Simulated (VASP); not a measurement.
A run of VASP 6.6.1:

Contents of INCAR:

```
PREC = Accurate ; ENCUT = 600
EDIFF = 1E-6 ; ISMEAR = -1
SIGMA = 0.05 ; LREAL = F
LASPH = T ; NELM = 120
ALGO = Normal ; ISIF = 2
LWAVE = F ; LCHARG = F
GGA = PS ; NBANDS = 14
GGA_COMPAT = F
```

The input KPOINTS:

```
regular mesh
0
Gamma
  10 10 10
```

The input POSCAR:

```
HfN
1.0
    0.0000000000      2.1861185078      2.1861185078
    2.1861185078      0.0000000000      2.1861185078
    2.1861185078      2.1861185078      0.0000000000
Hf N
1 1
Direct
    0.0000000000      0.0000000000      0.0000000000
    0.5000000000      0.5000000000      0.5000000000
```

Potentials or basis: VASP PAW PBE potentials, release 64 (Hf_pv, N).

The run is started by

```bash
$ cat potpaw_PBE.64/Hf_pv/POTCAR potpaw_PBE.64/N/POTCAR > POTCAR
$ mpirun -np 1 vasp_std > vasp.out
```

Hardware: 1 thread of Intel Xeon 8259CL, on a shared host.

Problem. How long does it take, and how much memory?

Solution. Wall time 31 s on 1 thread of Intel Xeon 8259CL, on a shared host, peak memory 0.17 GiB. Counts: scf iterations 12, k points 47.
